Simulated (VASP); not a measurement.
# AlN (P6_3mc) in VASP: single point with PBE

Aim: the single point of AlN with PBE.

Everything below comes from runs of VASP 6.6.1. Logs are shortened: lines on timing, memory, paths and dates and some standing lists are left out, and cuts for length are marked.

## 1. The cell of the first run

Symmetry: P6_3mc, No. 186, hexagonal system. The conventional cell has a = 3.130 Å, b = 3.130 Å, c = 5.018 Å, α = 90.00°, β = 90.00°, γ = 120.00°. Within 2.5 Å of Al (site symmetry 3m) lie 4 N at 1.90 to 1.91 Å. Within 2.5 Å of N (site symmetry 3m) lie 4 Al at 1.90 to 1.91 Å.

## 2. Single point, PBE

The input, INCAR:

```
PREC = Accurate ; ENCUT = 600
EDIFF = 1E-6 ; ISMEAR = 0
SIGMA = 0.01 ; LREAL = F
LASPH = T ; NELM = 120
ALGO = Normal ; ISIF = 2
LWAVE = F ; LCHARG = T
GGA = PE ; LELF = T
LVHAR = T ; NBANDS = 46
GGA_COMPAT = F
```

The input, KPOINTS:

```
regular mesh
0
Gamma
  2 2 3
```

The input, POSCAR:

```
AlN
1.0
    6.2604124057      0.0000000596      0.0000000000
   -3.1302062507      5.4216761496      0.0000000000
    0.0000000000      0.0000000000      5.0180581700
Al N
8 8
Direct
    0.3333333333      0.1666666667      0.4992348500
    0.1666666667      0.3333333333      0.9992348500
    0.3333333333      0.6666666667      0.4992348500
    0.1666666667      0.8333333333      0.9992348500
    0.8333333333      0.1666666667      0.4992348500
    0.6666666667      0.3333333333      0.9992348500
    0.8333333333      0.6666666667      0.4992348500
    0.6666666667      0.8333333333      0.9992348500
    0.3333333333      0.1666666667      0.8807651500
    0.1666666667      0.3333333333      0.3807651500
    0.3333333333      0.6666666667      0.8807651500
    0.1666666667      0.8333333333      0.3807651500
    0.8333333333      0.1666666667      0.8807651500
    0.6666666667      0.3333333333      0.3807651500
    0.8333333333      0.6666666667      0.8807651500
    0.6666666667      0.8333333333      0.3807651500
```

Potentials or basis: VASP PAW PBE potentials, release 64 (Al, N).

The run is started by

```bash
$ cat potpaw_PBE.64/Al/POTCAR potpaw_PBE.64/N/POTCAR > POTCAR
$ mpirun -np 1 vasp_std > vasp.out
```

OUTCAR:

```text
PREC = Accurate
   ENCUT = 600
   EDIFF = 1E-6
   ISMEAR = 0
   LREAL = F
   LASPH = T
   NELM = 120
   ISIF = 2
   GGA = PE

 ion  position               nearest neighbor table
   1  0.333  0.167  0.499-  10 1.90  12 1.90  14 1.90   9 1.91   2 3.09   2 3.09   4 3.09   4 3.09
                             6 3.09   6 3.09   3 3.13   3 3.13   5 3.13   5 3.13   7 3.13   7 3.13
   2  0.167  0.333  0.999-   9 1.90  11 1.90  13 1.90  10 1.91   1 3.09   1 3.09   3 3.09   3 3.09
                             5 3.09   5 3.09   4 3.13   4 3.13   6 3.13   6 3.13   8 3.13   8 3.13
   3  0.333  0.667  0.499-  12 1.90  10 1.90  16 1.90  11 1.91   4 3.09   4 3.09   2 3.09   2 3.09
                             8 3.09   8 3.09   1 3.13   1 3.13   7 3.13   7 3.13   5 3.13   5 3.13
   4  0.167  0.833  0.999-  11 1.90   9 1.90  15 1.90  12 1.91   3 3.09   3 3.09   1 3.09   1 3.09
                             7 3.09   7 3.09   2 3.13   2 3.13   8 3.13   8 3.13   6 3.13   6 3.13
   5  0.833  0.167  0.499-  14 1.90  16 1.90  10 1.90  13 1.91   6 3.09   6 3.09   8 3.09   8 3.09
                             2 3.09   2 3.09   7 3.13   7 3.13   1 3.13   1 3.13   3 3.13   3 3.13
   6  0.667  0.333  0.999-  13 1.90  15 1.90   9 1.90  14 1.91   5 3.09   5 3.09   7 3.09   7 3.09
                             1 3.09   1 3.09   8 3.13   8 3.13   2 3.13   2 3.13   4 3.13   4 3.13
   7  0.833  0.667  0.499-  16 1.90  14 1.90  12 1.90  15 1.91   8 3.09   8 3.09   6 3.09   6 3.09
                             4 3.09   4 3.09   5 3.13   5 3.13   3 3.13   3 3.13   1 3.13   1 3.13
   8  0.667  0.833  0.999-  15 1.90  13 1.90  11 1.90  16 1.91   7 3.09   7 3.09   5 3.09   5 3.09
                             3 3.09   3 3.09   6 3.13   6 3.13   4 3.13   4 3.13   2 3.13   2 3.13
   9  0.333  0.167  0.881-   2 1.90   4 1.90   6 1.90   1 1.91
  10  0.167  0.333  0.381-   1 1.90   3 1.90   5 1.90   2 1.91
  11  0.333  0.667  0.881-   4 1.90   2 1.90   8 1.90   3 1.91
  12  0.167  0.833  0.381-   3 1.90   1 1.90   7 1.90   4 1.91
  13  0.833  0.167  0.881-   6 1.90   8 1.90   2 1.90   5 1.91
  14  0.667  0.333  0.381-   5 1.90   7 1.90   1 1.90   6 1.91
[... 7 lines left out ...]
  Lattice vectors:

 A1 = (   6.2604124057,   0.0000000596,   0.0000000000)
 A2 = (  -3.1302062507,   5.4216761496,   0.0000000000)
 A3 = (   0.0000000000,   0.0000000000,   5.0180581700)

Analysis of symmetry for initial positions (statically):
=====================================================================
 Subroutine PRICEL returns following result:

  LATTYP: Found a hexagonal cell.
 ALAT       =     3.1302062028
 C/A-ratio  =     1.6031078609

  Lattice vectors:

 A1 = (   3.1302062029,   0.0000000298,   0.0000000000)
 A2 = (  -1.5651031254,   2.7108380748,   0.0000000000)
 A3 = (   0.0000000000,   0.0000000000,   5.0180581700)

   4 primitive cells build up your supercell.

 Routine SETGRP: Setting up the symmetry group for a
 hexagonal supercell.

 Subroutine GETGRP returns: Found 12 space group operations
 (whereof  6 operations were pure point group operations)
 out of a pool of 24 trial point group operations.

The static configuration has the point symmetry C_3v.
 The point group associated with its full space group is C_6v.

Analysis of symmetry for dynamics (positions and initial velocities):
=====================================================================
 Subroutine PRICEL returns following result:

  LATTYP: Found a hexagonal cell.
 ALAT       =     3.1302062028
 C/A-ratio  =     1.6031078609

  Lattice vectors:

 A1 = (   3.1302062029,   0.0000000298,   0.0000000000)
 A2 = (  -1.5651031254,   2.7108380748,   0.0000000000)
 A3 = (   0.0000000000,   0.0000000000,   5.0180581700)

   4 primitive cells build up your supercell.

 Routine SETGRP: Setting up the symmetry group for a
 hexagonal supercell.

 Subroutine GETGRP returns: Found 12 space group operations
 (whereof  6 operations were pure point group operations)
 out of a pool of 24 trial point group operations.

The dynamic configuration has the point symmetry C_3v.
 The point group associated with its full space group is C_6v.

 Subroutine INISYM returns: Found 12 space group operations
 (whereof  6 operations are pure point group operations),
 and found     4 'primitive' translations

----------------------------------------------------------------------------------------

                                     Primitive cell

  volume of cell :      42.5806

  direct lattice vectors                    reciprocal lattice vectors
     3.130206203  0.000000030  0.000000000     0.319467770  0.184444807  0.000000000
    -1.565103125  2.710838075  0.000000000    -0.000000004  0.368889608  0.000000000
     0.000000000  0.000000000  5.018058170     0.000000000  0.000000000  0.199280273

  length of vectors
     3.130206203  3.130206201  5.018058170     0.368889608  0.368889608  0.199280273

  position of ions in fractional coordinates (direct lattice)
     0.666666667  0.333333333  0.499234850
     0.333333333  0.666666667  0.999234850
     0.666666667  0.333333333  0.880765150
     0.333333333  0.666666667  0.380765150

  ion indices of the primitive-cell ions
   primitive index   ion index
                 1           1
                 2           2
                 3           9
                 4          10

----------------------------------------------------------------------------------------

 KPOINTS: regular mesh

Automatic generation of k-mesh.
 Grid dimensions read from file:
 generate k-points for:    2    2    3

 Generating k-lattice:

  Cartesian coordinates                     Fractional coordinates (reciprocal lattice)
     0.079866942  0.046111202  0.000000000     0.500000000  0.000000000  0.000000000
    -0.000000001  0.092222402  0.000000000    -0.000000000  0.500000000  0.000000000
     0.000000000  0.000000000  0.066426758     0.000000000  0.000000000  0.333333333

  Length of vectors
     0.092222402  0.092222402  0.066426758

  Shift w.r.t. Gamma in fractional coordinates (k-lattice)
     0.000000000  0.000000000  0.000000000

 Subroutine IBZKPT returns following result:
 ===========================================

 Found      4 irreducible k-points:

 Following reciprocal coordinates:
            Coordinates               Weight
  0.000000  0.000000  0.000000      1.000000
  0.500000 -0.000000  0.000000      3.000000
  0.000000  0.000000  0.333333      2.000000
  0.500000 -0.000000  0.333333      6.000000
   k-points           NKPTS =      4   k-points in BZ     NKDIM =      4   number of bands    NBANDS=     46
   number of dos      NEDOS =    301   number of ions     NIONS =     16
   total plane-waves  NPLWV = 100000
   dimension x,y,z NGX =    50 NGY =   50 NGZ =   40
   dimension x,y,z NGXF=   100 NGYF=  100 NGZF=   80
   ions per type =               8   8
   NGX,Y,Z   is equivalent  to a cutoff of  13.28, 13.28, 13.25 a.u.
   NGXF,Y,Z  is equivalent  to a cutoff of  26.56, 26.56, 26.50 a.u.
 SYSTEM =  unknown system
   PREC   = accura    normal or accurate (medium, high low for compatibility)
   ISTART =      0    job   : 0-new  1-cont  2-samecut
   ICHARG =      2    charge: 1-file 2-atom 10-const
   ISPIN  =      1    spin polarized calculation?
   LNONCOLLINEAR =      F non collinear calculations
   LSORBIT =      F    spin-orbit coupling
   LASPH  =      T    aspherical Exc in radial PAW
   ENCUT  =  600.0 eV  44.10 Ry    6.64 a.u.  12.50 12.50 10.02*2*pi/ulx,y,z
   NELM   =    120;   NELMIN=  2; NELMDL= -5     # of ELM steps
   EDIFF  = 0.1E-05   stopping-criterion for ELM
   LREAL  =      F    real-space projection
   EDIFFG = 0.1E-04   stopping-criterion for IOM
   NSW    =      0    number of steps for IOM
   IBRION =     -1    ionic relax: 0-MD 1-quasi-New 2-CG
   NFREE  =      0    steps in history (QN), initial steepest desc. (CG)
   ISIF   =      2    stress and relaxation
   ISYM   =      2    0-nonsym 1-usesym 2-fastsym
   POTIM  = 0.5000    time-step for ionic-motion
   TEBEG  =    0.0;   TEEND  =   0.0 temperature during run
   PSTRESS=    0.0 pullay stress
   NELECT =      64.0000    total number of electrons
   NUPDOWN=      -1.0000    fix difference up-down
   EMIN   =  10.00;   EMAX   =-10.00  energy-range for DOS
   EFERMI =   0.00;   METHOD = LEGACY
   ISMEAR =     0;   SIGMA  =   0.01  broadening in eV -4-tet -1-fermi 0-gaus
   EFERMI_NEDOS =   21; number of points for ismear=-14 and -15
   IALGO  =     38    algorithm
   IMIX   =      4    mixing-type and parameters
     AMIX     =   0.40;   BMIX     =  1.00
     AMIX_MAG =   1.60;   BMIX_MAG =  1.00
  volume/ion in A,a.u.               =      10.65        71.84
  Fermi-wavevector in a.u.,A,eV,Ry     =   1.181347  2.232422 18.988023  1.395580
  Thomas-Fermi vector in A             =   2.317622
   LORBIT       =      0    0 simple, 1 ext, 2 COOP (PROOUT), +10 PAW based schemes
   GGA     = PE    functional components
   LHFCALC =     F    Hartree Fock is set to
   AEXX    =    0.0000 exact exchange contribution
   IVDW    =     0    specifies the selected vdW correction
   LEPSILON=     F    determine dielectric tensor
   LRPA    =     F    only Hartree local field effects (RPA)
 non-spin polarized calculation
 Gauss-broadening in eV      SIGMA  =   0.01
  energy-cutoff  :      600.00
  volume of cell :      170.32
 maximum number of plane-waves:      5702
   NGX = 25   NGY = 25   NGZ = 21

 number of electron      63.9999992 magnetization

 Free energy of the ion-electron system (eV)
  ---------------------------------------------------
  ext. energy  EPLUGINS =         0.00000000
  ---------------------------------------------------
  free energy    TOTEN  =      -119.00162661 eV

  energy without entropy =     -119.00162661  energy(sigma->0) =     -119.00162661

 E-fermi :   6.0321     XC(G=0): -10.8237

 val. band max:        5.9778277016   @ k =   0.0000   0.0000   0.0000
 cond. band min:      10.0165462456   @ k =   0.0000   0.0000   0.0000
 fundamental gap:      4.0387185440
 Fermi energy:         6.0321154938

 k-point     1 :       0.0000    0.0000    0.0000
  band No.  band energies     occupation
      1      -9.0931      2.00000
      2      -7.1772      2.00000
      3      -7.1772      2.00000
      4      -7.1772      2.00000
      5      -7.0078      2.00000
      6      -6.5013      2.00000
[... 177 lines left out ...]
     43      14.7017      0.00000
     44      14.7017      0.00000
 [bands above 44 left out]

------------------------ aborting loop because EDIFF is reached ----------------------------------------

  FORCE on cell =-STRESS in cart. coord.  units (eV):
  Direction    XX          YY          ZZ          XY          YZ          ZX
  --------------------------------------------------------------------------------------
  -------------------------------------------------------------------------------------
  Total       -0.3335925     -0.3335925     -0.6404622     -0.0000000      0.0000000      0.0000000
  in kB       -3.1380122     -3.1380122     -6.0246511     -0.0000000      0.0000000      0.0000000
  external PRESSURE =      -4.1002252 kB  Pullay stress =       0.0000000 kB

 VOLUME and BASIS-vectors are now :
 -----------------------------------------------------------------------------
  energy-cutoff  :      600.00
  volume of cell :      170.32
      direct lattice vectors                 reciprocal lattice vectors
     6.260412406  0.000000060  0.000000000     0.159733885  0.092222403  0.000000000
    -3.130206251  5.421676150  0.000000000    -0.000000002  0.184444804  0.000000000
     0.000000000  0.000000000  5.018058170     0.000000000  0.000000000  0.199280273

 POSITION                                       TOTAL-FORCE (eV/Angst)
 -----------------------------------------------------------------------------------
      1.56510      0.90361      2.50519         0.000000      0.000000     -0.015184
     -0.00000      1.80723      5.01422        -0.000000     -0.000000     -0.015184
     -0.00000      3.61445      2.50519         0.000000     -0.000000     -0.015184
     -1.56510      4.51806      5.01422         0.000000     -0.000000     -0.015184
      4.69531      0.90361      2.50519         0.000000      0.000000     -0.015184
      3.13021      1.80723      5.01422         0.000000     -0.000000     -0.015184
[... 8 lines left out ...]
      3.13021      3.61445      4.41973        -0.000000      0.000000      0.015184
      1.56510      4.51806      1.91070         0.000000     -0.000000      0.015184
 -----------------------------------------------------------------------------------
    total drift:                                0.000000      0.000000      0.002068

  FREE ENERGIE OF THE ION-ELECTRON SYSTEM (eV)
  ---------------------------------------------------
  free  energy   TOTEN  =      -119.0016266078 eV

  energy  without entropy=     -119.0016266078  energy(sigma->0) =     -119.00162661
```

It took 74 s on 1 thread of Intel Xeon 8481C, shared host; peak memory 0.3 GiB.

What came out:

* Free energy: -119.0016 eV
* Pressure: -0.4 GPa
* Largest force: 0.015 eV/Å
* Band gap on the k mesh: 4.04 eV

Forces in eV/Å, atoms in the order of the input:
```
Al   0.000  0.000 -0.015
Al   0.000  0.000 -0.015
Al   0.000  0.000 -0.015
Al   0.000  0.000 -0.015
Al   0.000  0.000 -0.015
Al   0.000  0.000 -0.015
Al   0.000  0.000 -0.015
Al   0.000  0.000 -0.015
N    0.000  0.000  0.015
N    0.000  0.000  0.015
N    0.000  0.000  0.015
N    0.000  0.000  0.015
N    0.000  0.000  0.015
N    0.000  0.000  0.015
N    0.000  0.000  0.015
N    0.000  0.000  0.015
```

Stress tensor (GPa, compression positive):
```
-0.31  0.00  0.00
 0.00 -0.31  0.00
 0.00  0.00 -0.60
```

Caveat: the k points lie up to 0.58 Å⁻¹ apart.
